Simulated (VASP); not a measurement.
# Y (P6/mmm) in VASP: single point with PBE

Aim: the single point of Y with PBE.

All numbers are computed with VASP 6.6.1; they aren't measurements. Logs are shortened: lines on timing, memory, paths and dates and some standing lists are left out, and cuts for length are marked.

### Step 1. The cell of the first run

The structure is hexagonal, space group P6/mmm (No. 191). Conventional cell: a = 5.715 Å, b = 5.715 Å, c = 3.579 Å, α = 90.00°, β = 90.00°, γ = 120.00°. Y (site symmetry 6/mmm) has 14 Y at 3.58 to 3.75 Å within 4.7 Å. Within 4.3 Å of Y (site symmetry -6m2) lie 11 Y at 3.30 to 3.75 Å.

This isn't the form of Y at room conditions, which is hcp.

### Step 2. Single point, PBE, collinear spin (33.75 Å³/atom)

File INCAR:

```
PREC = Accurate
ENCUT = 520
EDIFF = 1E-6
ISMEAR = -1
SIGMA = 0.05
LREAL = False
LASPH = True
NELM = 150
ALGO = Normal
ISIF = 2
LWAVE = False
LCHARG = False
ISPIN = 2
MAGMOM = 1 1 1
LORBIT = 11
LMAXMIX = 4
GGA = PE
NBANDS = 28
```

File KPOINTS:

```
regular mesh
0
Gamma
  9 9 12
```

File POSCAR:

```
Y
1.0
    5.7152086419      0.0000000000      0.0000000000
   -2.8576043209      4.9495158718      0.0000000000
    0.0000000000      0.0000000000      3.5791906999
Y
3
Direct
    0.0000000000      0.0000000000      0.0000000000
    0.3333333333      0.6666666667      0.5000000000
    0.6666666667      0.3333333333      0.5000000000
```

Potentials or basis: VASP PAW PBE potentials, release 64 (Y_sv).

The run is started by

```
$ cat potpaw_PBE.64/Y_sv/POTCAR > POTCAR
$ mpirun -np 1 vasp_std > vasp.out
```

OUTCAR:

```text
PREC = Accurate
   ENCUT = 520
   EDIFF = 1E-6
   ISMEAR = -1
   LREAL = False
   LASPH = True
   NELM = 150
   ISIF = 2
   ISPIN = 2
   LORBIT = 11
   GGA = PE

 ion  position               nearest neighbor table
   1  0.000  0.000  0.000-   2 3.75   3 3.75   2 3.75   3 3.75   2 3.75   2 3.75   3 3.75   3 3.75
                             3 3.75   3 3.75   2 3.75   2 3.75
   2  0.333  0.667  0.500-   3 3.30   3 3.30   3 3.30   1 3.75   1 3.75   1 3.75   1 3.75   1 3.75
                             1 3.75
   3  0.667  0.333  0.500-   2 3.30   2 3.30   2 3.30   1 3.75   1 3.75   1 3.75   1 3.75   1 3.75
                             1 3.75

  LATTYP: Found a hexagonal cell.
 ALAT       =     5.7152086419
 C/A-ratio  =     0.6262572242

  Lattice vectors:

 A1 = (   5.7152086419,   0.0000000000,   0.0000000000)
 A2 = (  -2.8576043209,   4.9495158718,   0.0000000000)
 A3 = (   0.0000000000,   0.0000000000,   3.5791906999)

Analysis of symmetry for initial positions (statically):
=====================================================================
 Subroutine PRICEL returns:
 Original cell was already a primitive cell.

 Routine SETGRP: Setting up the symmetry group for a
 hexagonal supercell.

 Subroutine GETGRP returns: Found 24 space group operations
 (whereof 24 operations were pure point group operations)
 out of a pool of 24 trial point group operations.

The static configuration has the point symmetry D_6h.

Analysis of symmetry for dynamics (positions and initial velocities):
=====================================================================
 Subroutine PRICEL returns:
 Original cell was already a primitive cell.

 Routine SETGRP: Setting up the symmetry group for a
 hexagonal supercell.

 Subroutine GETGRP returns: Found 24 space group operations
 (whereof 24 operations were pure point group operations)
 out of a pool of 24 trial point group operations.

The dynamic configuration has the point symmetry D_6h.

Analysis of structural, dynamic, and magnetic symmetry:
=====================================================================
 Subroutine PRICEL returns:
 Original cell was already a primitive cell.

 Routine SETGRP: Setting up the symmetry group for a
 hexagonal supercell.

 Subroutine GETGRP returns: Found 24 space group operations
 (whereof 24 operations were pure point group operations)
 out of a pool of 24 trial point group operations.

The overall configuration has the point symmetry D_6h.

 Subroutine INISYM returns: Found 24 space group operations
 (whereof 24 operations are pure point group operations),
 and found     1 'primitive' translations

----------------------------------------------------------------------------------------

                                     Primitive cell

  volume of cell :     101.2464

  direct lattice vectors                    reciprocal lattice vectors
     5.715208642  0.000000000  0.000000000     0.174971740  0.101019981  0.000000000
    -2.857604321  4.949515872  0.000000000     0.000000000  0.202039962  0.000000000
     0.000000000  0.000000000  3.579190700     0.000000000  0.000000000  0.279392769

  length of vectors
     5.715208642  5.715208642  3.579190700     0.202039962  0.202039962  0.279392769

  position of ions in fractional coordinates (direct lattice)
     0.000000000  0.000000000  0.000000000
     0.333333333  0.666666667  0.500000000
     0.666666667  0.333333333  0.500000000

  ion indices of the primitive-cell ions
   primitive index   ion index
                 1           1
                 2           2
                 3           3

----------------------------------------------------------------------------------------

 KPOINTS: regular mesh

Automatic generation of k-mesh.
 Grid dimensions read from file:
 generate k-points for:    9    9   12

 Generating k-lattice:

  Cartesian coordinates                     Fractional coordinates (reciprocal lattice)
     0.019441304  0.011224442  0.000000000     0.111111111  0.000000000  0.000000000
     0.000000000  0.022448885  0.000000000     0.000000000  0.111111111  0.000000000
     0.000000000  0.000000000  0.023282731     0.000000000  0.000000000  0.083333333

  Length of vectors
     0.022448885  0.022448885  0.023282731

  Shift w.r.t. Gamma in fractional coordinates (k-lattice)
     0.000000000  0.000000000  0.000000000

 Subroutine IBZKPT returns following result:
 ===========================================

 Found     84 irreducible k-points:

 Following reciprocal coordinates:
            Coordinates               Weight
  0.000000  0.000000  0.000000      1.000000
  0.111111  0.000000  0.000000      6.000000
  0.222222 -0.000000  0.000000      6.000000
  0.333333 -0.000000  0.000000      6.000000
  0.444444 -0.000000  0.000000      6.000000
  0.111111  0.111111  0.000000      6.000000
[... 16 lines left out ...]
  0.333333  0.222222  0.083333     24.000000
  0.333333  0.333333  0.083333      4.000000
 [... further k-points ...]
   k-points           NKPTS =     84   k-points in BZ     NKDIM =     84   number of bands    NBANDS=     28
   number of dos      NEDOS =    301   number of ions     NIONS =      3
   total plane-waves  NPLWV =  64512
   dimension x,y,z NGX =    48 NGY =   48 NGZ =   28
   dimension x,y,z NGXF=    96 NGYF=   96 NGZF=   56
   ions per type =               3
   NGX,Y,Z   is equivalent  to a cutoff of  13.96, 13.96, 13.01 a.u.
   NGXF,Y,Z  is equivalent  to a cutoff of  27.92, 27.92, 26.01 a.u.
 SYSTEM =  unknown system
   PREC   = accura    normal or accurate (medium, high low for compatibility)
   ISTART =      0    job   : 0-new  1-cont  2-samecut
   ICHARG =      2    charge: 1-file 2-atom 10-const
   ISPIN  =      2    spin polarized calculation?
   LNONCOLLINEAR =      F non collinear calculations
   LSORBIT =      F    spin-orbit coupling
   LASPH  =      T    aspherical Exc in radial PAW
   ENCUT  =  520.0 eV  38.22 Ry    6.18 a.u.  10.63 10.63  6.65*2*pi/ulx,y,z
   NELM   =    150;   NELMIN=  2; NELMDL= -5     # of ELM steps
   EDIFF  = 0.1E-05   stopping-criterion for ELM
   LREAL  =      F    real-space projection
   EDIFFG = 0.1E-04   stopping-criterion for IOM
   NSW    =      0    number of steps for IOM
   IBRION =     -1    ionic relax: 0-MD 1-quasi-New 2-CG
   NFREE  =      0    steps in history (QN), initial steepest desc. (CG)
   ISIF   =      2    stress and relaxation
   ISYM   =      2    0-nonsym 1-usesym 2-fastsym
   POTIM  = 0.5000    time-step for ionic-motion
   TEBEG  =    0.0;   TEEND  =   0.0 temperature during run
   PSTRESS=    0.0 pullay stress
   NELECT =      33.0000    total number of electrons
   NUPDOWN=      -1.0000    fix difference up-down
   EMIN   =  10.00;   EMAX   =-10.00  energy-range for DOS
   EFERMI =   0.00;   METHOD = LEGACY
   ISMEAR =    -1;   SIGMA  =   0.05  broadening in eV -4-tet -1-fermi 0-gaus
   EFERMI_NEDOS =   21; number of points for ismear=-14 and -15
   IALGO  =     38    algorithm
   IMIX   =      4    mixing-type and parameters
     AMIX     =   0.40;   BMIX     =  1.00
     AMIX_MAG =   1.60;   BMIX_MAG =  1.00
  volume/ion in A,a.u.               =      33.75       227.75
  Fermi-wavevector in a.u.,A,eV,Ry     =   1.126643  2.129046 17.270203  1.269324
  Thomas-Fermi vector in A             =   2.263326
   LORBIT       =     11    0 simple, 1 ext, 2 COOP (PROOUT), +10 PAW based schemes
   GGA     = PE    functional components
   LHFCALC =     F    Hartree Fock is set to
   AEXX    =    0.0000 exact exchange contribution
   IVDW    =     0    specifies the selected vdW correction
   LEPSILON=     F    determine dielectric tensor
   LRPA    =     F    only Hartree local field effects (RPA)
 spin polarized calculation
  energy-cutoff  :      520.00
  volume of cell :      101.25
 maximum number of plane-waves:      2755
 NGX is ok and might be reduce to    48

 number of electron      32.9999998 magnetization       0.0048113

 Free energy of the ion-electron system (eV)
  ---------------------------------------------------
  ext. energy  EPLUGINS =         0.00000000
  ---------------------------------------------------
  free energy    TOTEN  =       -19.11192456 eV

  energy without entropy =      -19.05862901  energy(sigma->0) =      -19.08527678

 E-fermi :   2.8197     XC(G=0):  -9.3199

 val. band max:        2.8139667918   @ k =   0.2222   0.1111   0.2500
 cond. band min:       2.8274432278   @ k =   0.0000   0.0000   0.0833
 fundamental gap:      0.0134764359
 Fermi energy:         2.8196580186

 spin component 1

 k-point     1 :       0.0000    0.0000    0.0000
  band No.  band energies     occupation
      1     -39.9487      1.00000
      2     -39.8551      1.00000
      3     -39.8547      1.00000
      4     -20.1096      1.00000
      5     -20.1096      1.00000
      6     -19.9220      1.00000
[... 20 lines left out ...]
     27       8.1351      0.00000
     28       8.1351      0.00000

 k-point     2 :       0.1111    0.0000    0.0000
  band No.  band energies     occupation
      1     -39.9458      1.00000
      2     -39.8570      1.00000
      3     -39.8556      1.00000
      4     -20.1265      1.00000
      5     -20.1131      1.00000
      6     -19.9016      1.00000
[... 20 lines left out ...]
     27       7.7901      0.00000
     28       8.1023      0.00000

 k-point     3 :       0.2222   -0.0000    0.0000
  band No.  band energies     occupation
      1     -39.9379      1.00000
      2     -39.8638      1.00000
      3     -39.8569      1.00000
      4     -20.1599      1.00000
      5     -20.1077      1.00000
      6     -19.8581      1.00000
[... 616 lines left out ...]
      3     -39.8601      1.00000
      4     -20.1725      1.00000
      5     -20.0375      1.00000
      6     -19.9314      1.00000
[... 20 lines left out ...]
     27       7.4154      0.00000
     28       7.4963      0.00000

 k-point    24 :       0.3333    0.3333    0.0833
  band No.  band energies     occupation
      1     -39.8968      1.00000
      2     -39.8968      1.00000
      3     -39.8609      1.00000
      4     -20.1634      1.00000
      5     -19.9966      1.00000
      6     -19.9966      1.00000
[... 20 lines left out ...]
     27       7.3749      0.00000
     28       7.6419      0.00000

 [... further k-points ...]

 spin component 2

 k-point     1 :       0.0000    0.0000    0.0000
  band No.  band energies     occupation
      1     -39.9483      1.00000
      2     -39.8546      1.00000
      3     -39.8543      1.00000
      4     -20.1091      1.00000
      5     -20.1091      1.00000
      6     -19.9215      1.00000
[... 20 lines left out ...]
     27       8.1356      0.00000
     28       8.1356      0.00000

 k-point     2 :       0.1111    0.0000    0.0000
  band No.  band energies     occupation
      1     -39.9454      1.00000
      2     -39.8566      1.00000
      3     -39.8552      1.00000
      4     -20.1260      1.00000
      5     -20.1126      1.00000
      6     -19.9012      1.00000
[... 20 lines left out ...]
     27       7.7906      0.00000
     28       8.1028      0.00000

 k-point     3 :       0.2222   -0.0000    0.0000
  band No.  band energies     occupation
      1     -39.9375      1.00000
      2     -39.8634      1.00000
      3     -39.8565      1.00000
      4     -20.1594      1.00000
      5     -20.1072      1.00000
      6     -19.8577      1.00000
[... 616 lines left out ...]
      3     -39.8597      1.00000
      4     -20.1720      1.00000
      5     -20.0370      1.00000
      6     -19.9310      1.00000
[... 20 lines left out ...]
     27       7.4159      0.00000
     28       7.4970      0.00000

 k-point    24 :       0.3333    0.3333    0.0833
  band No.  band energies     occupation
      1     -39.8965      1.00000
      2     -39.8965      1.00000
      3     -39.8605      1.00000
      4     -20.1629      1.00000
      5     -19.9961      1.00000
      6     -19.9961      1.00000
[... 20 lines left out ...]
     27       7.3753      0.00000
     28       7.6426      0.00000

 [... further k-points ...]

------------------------ aborting loop because EDIFF is reached ----------------------------------------

  FORCE on cell =-STRESS in cart. coord.  units (eV):
  Direction    XX          YY          ZZ          XY          YZ          ZX
  --------------------------------------------------------------------------------------
  -------------------------------------------------------------------------------------
  Total       -0.9869697     -0.9869697     -0.8892203     -0.0000000      0.0000000      0.0000000
  in kB      -15.6183349    -15.6183349    -14.0714975     -0.0000000      0.0000000      0.0000000
  external PRESSURE =     -15.1027225 kB  Pullay stress =       0.0000000 kB

 VOLUME and BASIS-vectors are now :
 -----------------------------------------------------------------------------
  energy-cutoff  :      520.00
  volume of cell :      101.25
      direct lattice vectors                 reciprocal lattice vectors
     5.715208642  0.000000000  0.000000000     0.174971740  0.101019981  0.000000000
    -2.857604321  4.949515872  0.000000000     0.000000000  0.202039962  0.000000000
     0.000000000  0.000000000  3.579190700     0.000000000  0.000000000  0.279392769

 POSITION                                       TOTAL-FORCE (eV/Angst)
 -----------------------------------------------------------------------------------
      0.00000      0.00000      0.00000         0.000000      0.000000      0.000000
     -0.00000      3.29968      1.78960        -0.000000      0.000000      0.000000
      2.85760      1.64984      1.78960         0.000000     -0.000000      0.000000
 -----------------------------------------------------------------------------------
    total drift:                               -0.000000      0.000000     -0.000000

  FREE ENERGIE OF THE ION-ELECTRON SYSTEM (eV)
  ---------------------------------------------------
  free  energy   TOTEN  =       -19.1119245566 eV

  energy  without entropy=      -19.0586290081  energy(sigma->0) =      -19.08527678

 total charge

# of ion       s       p       d       f       tot
--------------------------------------------------
    1        2.256   6.237   0.840   0.006   9.339
    2        2.276   6.197   0.942   0.006   9.422
    3        2.276   6.197   0.942   0.006   9.422
--------------------------------------------------
tot          6.807  18.632   2.725   0.019  28.183

 magnetization (x)

# of ion       s       p       d       f       tot
--------------------------------------------------
    1        0.000   0.000   0.001   0.000   0.001
    2        0.000   0.000   0.001   0.000   0.001
    3        0.000   0.000   0.001   0.000   0.001
--------------------------------------------------
tot          0.000   0.001   0.002   0.000   0.003
```

Wall time 21 min (1 thread of Intel Xeon 8481C, shared host); peak memory 0.53 GiB.

What came out:

* Free energy: -19.1119 eV
* Pressure: -1.5 GPa
* Net moment: 0.00 μB per cell
* Valence electrons inside the program's atomic spheres: Y 9.34, 9.42 (each value once)

Levels at points of the mesh, in eV from the Fermi level:
Spin up:
```tsv
k point	band 15	band 16	band 17	band 18	band 19	band 20
(0.00, 0.00, 0.00)	0.05	0.05	0.10	0.10	0.45	1.71
(0.00, 0.00, 0.50)	-0.98	-0.98	-0.60	-0.60	1.68	1.68
```
Spin down:
| k point | band 14 | band 15 | band 16 | band 17 | band 18 | band 19 | band 20 | band 21 |
| --- | --- | --- | --- | --- | --- | --- | --- | --- |
| (0.00, 0.00, 0.00) | -0.93 | 0.05 | 0.05 | 0.10 | 0.10 | 0.45 | 1.71 | 2.33 |
| (0.00, 0.00, 0.50) | -1.14 | -0.98 | -0.98 | -0.60 | -0.60 | 1.69 | 1.69 | 2.01 |
